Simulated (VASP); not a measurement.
# Si (R-3m) in VASP: notebook

The runs below take Si through single point, with HSE06.

Program: VASP 6.6.1. These are calculated values, not measurements. Logs are shortened: lines on timing, memory, paths and dates and some standing lists are left out, and cuts for length are marked.

## 1. The cell of the first run

It takes space group R-3m (No. 166, trigonal). The conventional cell has a = 3.773 Å, b = 3.773 Å, c = 9.513 Å, α = 90.00°, β = 90.00°, γ = 120.00°. Si (site symmetry 3m) has 4 Si at 2.33 to 2.35 Å within 3.1 Å.

## 2. Single point, HSE06 (epitaxial 111 strain -2.0%)

The input, POSCAR:

```
Si
1.0
    0.0523680843      2.7200446023      2.7200446023
    2.7200446023      0.0523680843      2.7200446023
    2.7200446023      2.7200446023      0.0523680843
Si
2
Direct
    0.0012681903      0.0012681903      0.0012681903
    0.2487318097      0.2487318097      0.2487318097
```

The input, INCAR.step1:

```
SYSTEM = Si
PREC = Accurate
ENCUT = 400
EDIFF = 1E-5
ISMEAR = 0
SIGMA = 0.01
LREAL = .False.
LASPH = .True.
NELM = 120
ALGO = Normal
ISIF = 2
LWAVE = .True.
LCHARG = .False.
NBANDS = 11
GGA = PE
GGA_COMPAT = .False.
```

The input, INCAR.step2:

```
SYSTEM = Si
PREC = Accurate
ENCUT = 400
EDIFF = 1E-6
ISMEAR = 0
SIGMA = 0.01
LREAL = .False.
LASPH = .True.
NELM = 120
ALGO = Normal
ISIF = 2
LWAVE = .False.
LCHARG = .False.
GGA = PE
LHFCALC = .True.
HFSCREEN = 0.2079
PRECFOCK = Normal
NBANDS = 11
ISTART = 1
GGA_COMPAT = .False.
```

The input, KPOINTS:

```
regular mesh
0
Gamma
  6 6 6
  0 0 0
```

Potentials or basis: VASP PAW PBE potentials, release 64 (Si).

Command:

```sh
cat potpaw_PBE.64/Si/POTCAR > POTCAR
cp INCAR.step1 INCAR
mpirun -np 1 vasp_std > vasp.out
cp INCAR.step2 INCAR
mpirun -np 1 vasp_std > vasp.out
```

OUTCAR:

```text
SYSTEM = Si
   PREC = Accurate
   ENCUT = 400
   EDIFF = 1E-6
   ISMEAR = 0
   LREAL = .False.
   LASPH = .True.
   NELM = 120
   ISIF = 2
   GGA = PE
   LHFCALC = .True.
   HFSCREEN = 0.2079
   PRECFOCK = Normal
   ISTART = 1

 ion  position               nearest neighbor table
   1  0.001  0.001  0.001-   2 2.33   2 2.33   2 2.33   2 2.35
   2  0.249  0.249  0.249-   1 2.33   1 2.33   1 2.33   1 2.35

  LATTYP: Found a trigonal (rhomboedric) cell.
 ALAT       =     3.8470804116
 COS(alpha) =     0.5191564400

  Lattice vectors:

 A1 = (   0.0523680843,   2.7200446023,   2.7200446023)
 A2 = (   2.7200446023,   0.0523680843,   2.7200446023)
 A3 = (   2.7200446023,   2.7200446023,   0.0523680843)

Analysis of symmetry for initial positions (statically):
=====================================================================
 Subroutine PRICEL returns:
 Original cell was already a primitive cell.

 Routine SETGRP: Setting up the symmetry group for a
 trigonal (rhombohedral) supercell.

 Subroutine GETGRP returns: Found 12 space group operations
 (whereof  6 operations were pure point group operations)
 out of a pool of 12 trial point group operations.

The static configuration has the point symmetry C_3v.
 The point group associated with its full space group is D_3d.

Analysis of symmetry for dynamics (positions and initial velocities):
=====================================================================
 Subroutine PRICEL returns:
 Original cell was already a primitive cell.

 Routine SETGRP: Setting up the symmetry group for a
 trigonal (rhombohedral) supercell.

 Subroutine GETGRP returns: Found 12 space group operations
 (whereof  6 operations were pure point group operations)
 out of a pool of 12 trial point group operations.

The dynamic configuration has the point symmetry C_3v.
 The point group associated with its full space group is D_3d.

 Subroutine INISYM returns: Found 12 space group operations
 (whereof  6 operations are pure point group operations),
 and found     1 'primitive' translations

----------------------------------------------------------------------------------------

                                     Primitive cell

  volume of cell :      39.0871

  direct lattice vectors                    reciprocal lattice vectors
     0.052368084  2.720044602  2.720044602    -0.189216072  0.185641971  0.185641971
     2.720044602  0.052368084  2.720044602     0.185641971 -0.189216072  0.185641971
     2.720044602  2.720044602  0.052368084     0.185641971  0.185641971 -0.189216072

  length of vectors
     3.847080412  3.847080412  3.847080412     0.323617992  0.323617992  0.323617992

  position of ions in fractional coordinates (direct lattice)
     0.001268190  0.001268190  0.001268190
     0.248731810  0.248731810  0.248731810

  ion indices of the primitive-cell ions
   primitive index   ion index
                 1           1
                 2           2

----------------------------------------------------------------------------------------

 KPOINTS: regular mesh

Automatic generation of k-mesh.
 Grid dimensions read from file:
 generate k-points for:    6    6    6

 Generating k-lattice:

  Cartesian coordinates                     Fractional coordinates (reciprocal lattice)
    -0.031536012  0.030940329  0.030940329     0.166666667  0.000000000  0.000000000
     0.030940329 -0.031536012  0.030940329     0.000000000  0.166666667  0.000000000
     0.030940329  0.030940329 -0.031536012     0.000000000  0.000000000  0.166666667

  Length of vectors
     0.053936332  0.053936332  0.053936332

  Shift w.r.t. Gamma in fractional coordinates (k-lattice)
     0.000000000  0.000000000  0.000000000

 Subroutine IBZKPT returns following result:
 ===========================================

 Found     32 irreducible k-points:

 Following reciprocal coordinates:
            Coordinates               Weight
  0.000000  0.000000  0.000000      1.000000
  0.166667  0.000000  0.000000      6.000000
  0.333333  0.000000  0.000000      6.000000
  0.500000  0.000000  0.000000      3.000000
  0.166667  0.166667  0.000000      6.000000
  0.333333  0.166667  0.000000     12.000000
[... 16 lines left out ...]
  0.500000  0.500000  0.166667      6.000000
 -0.333333  0.500000  0.166667     12.000000
 [... further k-points ...]
   k-points           NKPTS =     32   k-points in BZ     NKDIM =    216   number of bands    NBANDS=     11
   number of dos      NEDOS =    301   number of ions     NIONS =      2
   total plane-waves  NPLWV =  21952
   dimension x,y,z NGX =    28 NGY =   28 NGZ =   28
   dimension x,y,z NGXF=    56 NGYF=   56 NGZF=   56
   ions per type =               2
   NGX,Y,Z   is equivalent  to a cutoff of  12.10, 12.10, 12.10 a.u.
   NGXF,Y,Z  is equivalent  to a cutoff of  24.20, 24.20, 24.20 a.u.
 SYSTEM =  Si
   PREC   = accura    normal or accurate (medium, high low for compatibility)
   ISTART =      1    job   : 0-new  1-cont  2-samecut
   ICHARG =      0    charge: 1-file 2-atom 10-const
   ISPIN  =      1    spin polarized calculation?
   LNONCOLLINEAR =      F non collinear calculations
   LSORBIT =      F    spin-orbit coupling
   LASPH  =      T    aspherical Exc in radial PAW
   ENCUT  =  400.0 eV  29.40 Ry    5.42 a.u.   6.27  6.27  6.27*2*pi/ulx,y,z
   NELM   =    120;   NELMIN=  2; NELMDL=  0     # of ELM steps
   EDIFF  = 0.1E-05   stopping-criterion for ELM
   LREAL  =      F    real-space projection
   EDIFFG = 0.1E-04   stopping-criterion for IOM
   NSW    =      0    number of steps for IOM
   IBRION =     -1    ionic relax: 0-MD 1-quasi-New 2-CG
   NFREE  =      0    steps in history (QN), initial steepest desc. (CG)
   ISIF   =      2    stress and relaxation
   ISYM   =      3    0-nonsym 1-usesym 2-fastsym
   POTIM  = 0.5000    time-step for ionic-motion
   TEBEG  =    0.0;   TEEND  =   0.0 temperature during run
   PSTRESS=    0.0 pullay stress
   NELECT =       8.0000    total number of electrons
   NUPDOWN=      -1.0000    fix difference up-down
   EMIN   =  10.00;   EMAX   =-10.00  energy-range for DOS
   EFERMI =   0.00;   METHOD = LEGACY
   ISMEAR =     0;   SIGMA  =   0.01  broadening in eV -4-tet -1-fermi 0-gaus
   EFERMI_NEDOS =   21; number of points for ismear=-14 and -15
   IALGO  =     38    algorithm
   IMIX   =      1    mixing-type and parameters
     AMIX     =   0.40;   BMIX     =  1.00
     AMIX_MAG =   1.60;   BMIX_MAG =  1.00
  volume/ion in A,a.u.               =      19.54       131.89
  Fermi-wavevector in a.u.,A,eV,Ry     =   0.964777  1.823165 12.664243  0.930796
  Thomas-Fermi vector in A             =   2.094438
   LORBIT       =      0    0 simple, 1 ext, 2 COOP (PROOUT), +10 PAW based schemes
   GGA     = PE    functional components
   LHFCALC =     T    Hartree Fock is set to
   PRECFOCK=normal    Normal, Fast or Accurate (Low or Medium for compatibility)
   ENCUT4O =  -1.0   cutoff for four orbital integrals eV
   NKREDX  =     1    reduce k-point grid by
   NKREDY  =     1    reduce k-point grid by
   NKREDZ  =     1    reduce k-point grid by
   AEXX    =    0.2500 exact exchange contribution
   HFSCREEN=    0.2079 screening length (either q_TF or 0.3 A-1)
   HFSCREENC=   0.2079 screening length for correlation (either q_TF or 0.3 A-1)
   ENCUTFOCK=  -1.0 apply spherical cutoff to Coloumb kernel
   IVDW    =     0    specifies the selected vdW correction
   LEPSILON=     F    determine dielectric tensor
   LRPA    =     F    only Hartree local field effects (RPA)
 non-spin polarized calculation
 Gauss-broadening in eV      SIGMA  =   0.01
  energy-cutoff  :      400.00
  volume of cell :       39.09
 maximum number of plane-waves:       722
 NGX is ok and might be reduce to    28

 number of electron       8.0000000 magnetization

 Free energy of the ion-electron system (eV)
  ---------------------------------------------------
  ext. energy  EPLUGINS =         0.00000000
  ---------------------------------------------------
  free energy    TOTEN  =       -12.51246647 eV

  energy without entropy =      -12.51246647  energy(sigma->0) =      -12.51246647

 E-fermi :   5.9327     XC(G=0):  -7.9220

 val. band max:        5.8275757680   @ k =   0.0000   0.0000   0.0000
 cond. band min:       6.8154520443   @ k =   0.5000   0.5000   0.0000
 fundamental gap:      0.9878762763
 Fermi energy:         5.9327149764

 k-point     1 :       0.0000    0.0000    0.0000
  band No.  band energies     occupation
      1      -7.7471      2.00000
      2       5.5175      2.00000
      3       5.8276      2.00000
      4       5.8276      2.00000
      5       8.7437      0.00000
      6       9.1837      0.00000
      7       9.1837      0.00000
      8      10.4351      0.00000
      9      14.5355      0.00000
     10      14.5355      0.00000
     11      14.6369      0.00000

 k-point     2 :       0.1667    0.0000    0.0000
  band No.  band energies     occupation
      1      -7.3320      2.00000
      2       3.2258      2.00000
      3       5.0784      2.00000
      4       5.3080      2.00000
      5       8.8103      0.00000
      6       9.6018      0.00000
      7       9.8932      0.00000
      8      12.4916      0.00000
      9      13.7258      0.00000
     10      13.8686      0.00000
     11      15.8820      0.00000

 k-point     3 :       0.3333    0.0000    0.0000
  band No.  band energies     occupation
      1      -6.1576      2.00000
      2      -0.1743      2.00000
      3       4.4812      2.00000
      4       4.6453      2.00000
      5       8.1932      0.00000
      6       9.9269      0.00000
      7      10.1221      0.00000
      8      14.3945      0.00000
      9      14.7875      0.00000
     10      15.0376      0.00000
     11      16.1904      0.00000
[... 267 lines left out ...]
 k-point    23 :       0.5000    0.5000    0.1667
  band No.  band energies     occupation
      1      -4.3279      2.00000
      2      -1.5628      2.00000
      3       1.5984      2.00000
      4       3.0050      2.00000
      5       7.4944      0.00000
      6       9.0165      0.00000
      7      14.5671      0.00000
      8      14.7868      0.00000
      9      17.5447      0.00000
     10      17.6340      0.00000
     11      19.3533      0.00000

 k-point    24 :      -0.3333    0.5000    0.1667
  band No.  band energies     occupation
      1      -2.9605      2.00000
      2      -2.8091      2.00000
      3       1.5892      2.00000
      4       1.7192      2.00000
      5       8.9809      0.00000
      6       9.3861      0.00000
      7      13.3786      0.00000
      8      13.9063      0.00000
      9      17.7294      0.00000
     10      17.7503      0.00000
     11      20.1954      0.00000

 [... further k-points ...]

------------------------ aborting loop because EDIFF is reached ----------------------------------------

  FORCE on cell =-STRESS in cart. coord.  units (eV):
  Direction    XX          YY          ZZ          XY          YZ          ZX
  --------------------------------------------------------------------------------------
  -------------------------------------------------------------------------------------
  Total        0.6649538      0.6649538      0.6649538     -0.4020680     -0.4020680     -0.4020680
  in kB       27.2564323     27.2564323     27.2564323    -16.4807532    -16.4807532    -16.4807532
  external PRESSURE =      27.2564323 kB  Pullay stress =       0.0000000 kB

 VOLUME and BASIS-vectors are now :
 -----------------------------------------------------------------------------
  energy-cutoff  :      400.00
  volume of cell :       39.09
      direct lattice vectors                 reciprocal lattice vectors
     0.052368084  2.720044602  2.720044602    -0.189216072  0.185641971  0.185641971
     2.720044602  0.052368084  2.720044602     0.185641971 -0.189216072  0.185641971
     2.720044602  2.720044602  0.052368084     0.185641971  0.185641971 -0.189216072

 POSITION                                       TOTAL-FORCE (eV/Angst)
 -----------------------------------------------------------------------------------
      0.00697      0.00697      0.00697        -0.003561     -0.003561     -0.003561
      1.36615      1.36615      1.36615         0.003561      0.003561      0.003561
 -----------------------------------------------------------------------------------
    total drift:                                0.000000      0.000000      0.000000

  FREE ENERGIE OF THE ION-ELECTRON SYSTEM (eV)
  ---------------------------------------------------
  free  energy   TOTEN  =       -12.5124664716 eV

  energy  without entropy=      -12.5124664716  energy(sigma->0) =      -12.51246647
```

It took 8.4 min on 1 thread of Oxide Virtual Turin-like, shared host; peak memory 0.21 GiB.

Results:

```yaml
Free_energy: -12.5125 eV
Pressure: 2.7 GPa
Largest_force: 0.006 eV/Å
Band_gap_on_the_k_mesh: 0.99 eV (least direct gap 2.92 eV)
```

Forces in eV/Å, atoms in the order of the input:
```
Si  -0.004 -0.004 -0.004
Si   0.004  0.004  0.004
```

Stress tensor (GPa, compression positive):
```
 2.73 -1.65 -1.65
-1.65  2.73 -1.65
-1.65 -1.65  2.73
```

Levels at points of the mesh, in eV from the valence-band top:
```csv
k point,band 1,band 2,band 3,band 4,band 5,band 6,band 7,band 8,band 9
"(0.00, 0.00, 0.00)",-13.57,-0.31,0.00,0.00,2.92,3.36,3.36,4.61,8.71
"(0.50, 0.00, 0.00)",-10.86,-7.92,-1.56,-1.43,2.12,3.89,4.07,8.47,11.56
"(0.50, 0.50, 0.00)",-8.90,-8.82,-3.44,-3.17,0.99,1.29,11.50,11.61,12.18
"(0.50, 0.50, 0.50)",-11.08,-8.00,-1.26,-1.26,2.56,4.17,4.17,8.78,11.63
```

Caveat: the cell differs from its parent crystal (epitaxial 111 strain -2.0%); the PAW data sets were made with another functional, which shifts forces and pressure a little. A k mesh can miss the band edges.

(Continued in part 2 of 2.)
